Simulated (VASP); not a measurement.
# Si16C15 (a cell with a defect) in VASP: single point with PBE

Aim: the single point of Si16C15 (a cell with a defect) with PBE.

All numbers are computed with VASP 6.6.1; they aren't measurements. Logs are shortened: lines on timing, memory, paths and dates and some standing lists are left out, and cuts for length are marked.

## (1) The cell of the first run

The cell holds a defect, 31 atoms: a = 6.188 Å, b = 6.188 Å, c = 10.129 Å, α = 90.00°, β = 90.00°, γ = 120.00°.

## (2) Single point, PBE

The input, INCAR:

```
  PREC = Accurate
  ENCUT = 520
  EDIFF = 1E-6
  ISMEAR = -1
  SIGMA = 0.01
  LREAL = Auto
  LASPH = T
  NELM = 120
  ALGO = Normal
  ISIF = 2
  LWAVE = F
  LCHARG = F
  GGA = PE
  NBANDS = 83
  GGA_COMPAT = F
```

The input, KPOINTS:

```
Automatic mesh
0
Gamma
  1 1 1
  0.25 0.25 0.25
```

The input, POSCAR:

```
Si16C15
1.0
    6.1879230300      0.0000000600      0.0000000000
   -3.0939615600      5.3588985100      0.0000000000
    0.0000000000      0.0000000000     10.1287833600
Si C
16 15
Direct
    0.3582182695      0.1793157636      0.9364436639
    0.1483568925      0.3308467193      0.4374182804
    0.0526216969     -0.0015572236      0.6934927671
   -0.0013776008     -0.0029009693      0.1824406678
    0.3360654098      0.6680354131      0.9388034734
    0.1591142710      0.8335539444      0.4371947590
   -0.0148446195      0.5110563292      0.6970862886
   -0.0075442015      0.4990951024      0.1849066105
    0.8423274252      0.1597848789      0.9338192618
    0.6547541426      0.3336493418      0.4374272647
    0.5194172733      0.0110421887      0.6875717204
    0.4979433435      0.0007324211      0.1868091095
    0.8344998993      0.6564115636      0.9259324310
    0.6626157246      0.8382528521      0.4381968537
    0.4573484256      0.4921744585      0.6779664206
    0.4963087144      0.5039684863      0.1890021666
    0.4636705334      0.2522773980      0.7615833734
    0.1562729825      0.3318555086      0.2480367000
   -0.0032626730     -0.0005275337      0.5010851570
    0.0124048974     -0.0038586289     -0.0085531497
    0.3292008135      0.6750168852      0.7523489968
    0.1624219759      0.8321663457      0.2488209996
   -0.0154664481      0.5022608650      0.5054480699
    0.0001737378      0.4949854891     -0.0022119142
    0.8567015692      0.1574920568      0.7480225147
    0.6593787882      0.3348542536      0.2500408894
    0.4937456060      0.0011828868      0.5010294741
    0.5086511624      0.0013902054      0.0010371433
    0.6655471510      0.8381767170      0.2499306096
    0.4867567058      0.5006342191      0.4965531221
    0.5058586304      0.5076104660      0.0023659307
```

Potentials or basis: VASP PAW PBE potentials, release 64 (Si, C).

Launch:

```sh
> cat potpaw_PBE.64/Si/POTCAR potpaw_PBE.64/C/POTCAR > POTCAR
> mpirun -np 1 vasp_std > vasp.out
```

OUTCAR:

```text
PREC = Accurate
   ENCUT = 520
   EDIFF = 1E-6
   ISMEAR = -1
   LREAL = Auto
   LASPH = T
   NELM = 120
   ISIF = 2
   GGA = PE

 ion  position               nearest neighbor table
   1  0.358  0.179  0.936-  17 1.86  28 1.88  31 1.88  20 1.94  13 2.95   3 2.96   9 3.06  12 3.06
                            11 3.08   5 3.10  16 3.10   5 3.10  15 3.13   9 3.13
   2  0.148  0.331  0.437-  19 1.89  30 1.91  18 1.92  23 1.92  15 2.95  14 3.03  10 3.06   6 3.08
                             8 3.09   6 3.11  10 3.12  16 3.13   4 3.14
   3  0.053  0.998  0.693-  19 1.98  25 1.98  17 2.33  15 2.82   7 2.83  11 2.85   1 2.96   6 2.98
                            13 3.00   9 3.15
   4  0.999  0.997  0.182-  22 1.89  29 1.91  18 1.91  20 1.94   9 3.04   8 3.06  12 3.08  16 3.08
                            16 3.11  12 3.11   6 3.11   8 3.13   2 3.14
   5  0.336  0.668  0.939-  31 1.88  21 1.89  28 1.89  24 1.90  13 3.07  16 3.07  12 3.08   9 3.09
                             7 3.09  15 3.09   1 3.10   1 3.10   8 3.10   9 3.10  13 3.12  11 3.14
   6  0.159  0.834  0.437-  19 1.87  23 1.91  27 1.91  22 1.91   3 2.98   2 3.08  10 3.08  14 3.09
                            14 3.10  10 3.11   4 3.11   2 3.11  12 3.12   8 3.12
   7  0.985  0.511  0.697-  21 1.93  23 1.94  25 1.99  13 2.81   3 2.83  15 2.99  11 3.00   9 3.06
                             5 3.09
   8  0.992  0.499  0.185-  18 1.89  24 1.90  22 1.90  26 1.90   4 3.06  12 3.07  16 3.09   2 3.09
                             5 3.10  16 3.10  12 3.12  13 3.12   6 3.12   4 3.13   9 3.13  10 3.13
   9  0.842  0.160  0.934-  20 1.88  25 1.88  24 1.91  28 1.91  11 3.04   4 3.04   7 3.06   1 3.06
                             5 3.09  13 3.09  13 3.10   5 3.10   8 3.13   1 3.13   3 3.15
  10  0.655  0.334  0.437-  30 1.89  27 1.89  23 1.90  26 1.90   2 3.06  11 3.07  16 3.07   6 3.08
                            14 3.09  15 3.10  14 3.10  12 3.10   6 3.11   2 3.12   8 3.13
  11  0.519  0.011  0.688-  17 1.85  27 1.89  25 1.91  21 1.92   3 2.85   7 3.00   9 3.04  15 3.04
                            14 3.04  10 3.07   1 3.08   5 3.14
  12  0.498  0.001  0.187-  29 1.88  28 1.88  26 1.90  22 1.90   1 3.06  16 3.07   8 3.07   4 3.08
                             5 3.08  14 3.09  10 3.10   4 3.11   8 3.12   6 3.12  16 3.12
  13  0.834  0.656  0.926-  24 1.90  31 1.93  20 1.94   7 2.81   1 2.95   3 3.00   5 3.07   9 3.09
                             9 3.10   8 3.12   5 3.12
  14  0.663  0.838  0.438-  27 1.89  19 1.90  30 1.90  29 1.91   2 3.03  11 3.04  15 3.06   6 3.09
                            10 3.09  12 3.09  16 3.10  10 3.10   6 3.10
  15  0.457  0.492  0.678-  17 1.73  21 1.84  30 1.84   3 2.82   2 2.95   7 2.99  11 3.04  14 3.06
                             5 3.09  10 3.10   1 3.13
  16  0.496  0.504  0.189-  26 1.88  31 1.89  29 1.89  18 1.92  12 3.07  10 3.07   5 3.07   4 3.08
                             8 3.09  14 3.10   1 3.10   8 3.10   4 3.11  12 3.12   2 3.13
  17  0.464  0.252  0.762-  15 1.73  11 1.85   1 1.86   3 2.33
  18  0.156  0.332  0.248-   8 1.89   4 1.91  16 1.92   2 1.92
  19  0.997  0.999  0.501-   6 1.87   2 1.89  14 1.90   3 1.98
  20  0.012  0.996  0.991-   9 1.88   1 1.94   4 1.94  13 1.94
  21  0.329  0.675  0.752-  15 1.84   5 1.89  11 1.92   7 1.93
  22  0.162  0.832  0.249-   4 1.89   8 1.90  12 1.90   6 1.91
  23  0.985  0.502  0.505-  10 1.90   6 1.91   2 1.92   7 1.94
  24  0.000  0.495  0.998-   8 1.90   5 1.90  13 1.90   9 1.91
[... 205 lines left out ...]
  Fermi-wavevector in a.u.,A,eV,Ry     =   1.174418  2.219329 18.765950  1.379258
  Thomas-Fermi vector in A             =   2.310816
   LORBIT       =      0    0 simple, 1 ext, 2 COOP (PROOUT), +10 PAW based schemes
   GGA     = PE    functional components
   LHFCALC =     F    Hartree Fock is set to
   AEXX    =    0.0000 exact exchange contribution
   IVDW    =     0    specifies the selected vdW correction
   LEPSILON=     F    determine dielectric tensor
   LRPA    =     F    only Hartree local field effects (RPA)
 non-spin polarized calculation
  energy-cutoff  :      520.00
  volume of cell :      335.88
 maximum number of plane-waves:      9024
 NGX is ok and might be reduce to    48

 number of electron     124.0000002 magnetization

 Free energy of the ion-electron system (eV)
  ---------------------------------------------------
  ext. energy  EPLUGINS =         0.00000000
  ---------------------------------------------------
  free energy    TOTEN  =      -230.62391054 eV

  energy without entropy =     -230.62391054  energy(sigma->0) =     -230.62391054

 E-fermi :   9.2549     XC(G=0): -11.2280

 val. band max:        9.0327309520   @ k =   0.5000   0.2500   0.2500
 cond. band min:       9.4802595327   @ k =   0.5000   0.2500   0.2500
 fundamental gap:      0.4475285806
 Fermi energy:         9.2549375558

 k-point     1 :       0.2500    0.2500    0.2500
  band No.  band energies     occupation
      1      -6.6601      2.00000
      2      -6.1007      2.00000
      3      -5.6588      2.00000
      4      -5.5787      2.00000
      5      -5.1141      2.00000
      6      -5.0728      2.00000
[... 451 lines left out ...]
     73      13.0593      0.00000
     74      13.2371      0.00000
 [bands above 74 left out]

------------------------ aborting loop because EDIFF is reached ----------------------------------------

  FORCE on cell =-STRESS in cart. coord.  units (eV):
  Direction    XX          YY          ZZ          XY          YZ          ZX
  --------------------------------------------------------------------------------------
  -------------------------------------------------------------------------------------
  Total       -5.6132138     -2.8968040      1.0789717     -1.8471498     -3.8077001      5.4666250
  in kB      -26.7759229    -13.8182159      5.1468667     -8.8111985    -18.1633353     26.0766707
  external PRESSURE =     -11.8157574 kB  Pullay stress =       0.0000000 kB

 VOLUME and BASIS-vectors are now :
 -----------------------------------------------------------------------------
  energy-cutoff  :      520.00
  volume of cell :      335.88
      direct lattice vectors                 reciprocal lattice vectors
     6.187923030  0.000000060  0.000000000     0.161605112  0.093302757  0.000000000
    -3.093961560  5.358898510  0.000000000    -0.000000002  0.186605511  0.000000000
     0.000000000  0.000000000 10.128783360     0.000000000  0.000000000  0.098728541

 POSITION                                       TOTAL-FORCE (eV/Angst)
 -----------------------------------------------------------------------------------
      1.66183      0.96093      9.48504        -0.202748     -0.022009      0.539644
     -0.10561      1.77297      4.43051         0.182783     -0.040091      0.096961
     -2.76352      5.35055      7.02424        -1.210136      1.000538     -0.370146
      3.09441      5.34335      1.84790        -0.072934      0.085524      0.126547
      0.01267      3.57993      9.50894        -0.106044      0.065710     -0.049454
     -1.59440      4.46693      4.42825         0.106261     -0.058498     -0.080472
[... 23 lines left out ...]
      1.46307      2.68285      5.02948         0.066749      0.280572     -0.066907
      1.55969      2.72023      0.02396         0.122814     -0.102427     -0.066425
 -----------------------------------------------------------------------------------
    total drift:                                0.012967     -0.000799      0.000974

  FREE ENERGIE OF THE ION-ELECTRON SYSTEM (eV)
  ---------------------------------------------------
  free  energy   TOTEN  =      -230.6239105403 eV

  energy  without entropy=     -230.6239105402  energy(sigma->0) =     -230.62391054
```

Run time: 5.2 min. Hardware: 1 thread of Intel Xeon 8481C, shared host; peak memory 0.46 GiB.

What came out:

```yaml
Free_energy: -230.6239 eV
Pressure: -1.2 GPa
Largest_force: 3.505 eV/Å
Band_gap_on_the_k_mesh: 0.45 eV
```

Forces on the atoms (eV/Å):
```
Si  -0.203 -0.022  0.540
Si   0.183 -0.040  0.097
Si  -1.210  1.001 -0.370
Si  -0.073  0.086  0.127
Si  -0.106  0.066 -0.049
Si   0.106 -0.058 -0.080
Si   0.666 -0.307  0.614
Si  -0.009  0.037 -0.053
Si  -0.162  0.234 -0.065
Si   0.201  0.012 -0.035
Si   0.757 -0.407 -0.086
Si  -0.099  0.093  0.035
Si   0.483  0.070 -0.030
Si   0.201 -0.044 -0.043
Si  -0.674  1.034 -0.462
Si  -0.063  0.041 -0.099
C   -1.881 -2.934 -0.370
C    0.247  0.082 -0.011
C    0.214  0.244  0.174
C    0.072  0.010  0.052
C    0.107  0.458 -0.084
C    0.181 -0.052  0.004
C   -0.068  0.208 -0.060
C    0.136 -0.038  0.238
C    0.340  0.296  0.012
C    0.175 -0.070  0.055
C   -0.032  0.062 -0.005
C    0.097 -0.090  0.034
C    0.226 -0.148  0.055
C    0.067  0.281 -0.067
C    0.123 -0.102 -0.066
```

Levels at points of the mesh, in eV from the valence-band top:
```csv
k point,band 60,band 61,band 62,band 63,band 64,band 65
"(0.25, 0.25, 0.25)",-2.11,-1.83,-0.40,0.65,1.17,2.17
```

Caveat: the k points lie up to 0.59 Å⁻¹ apart.
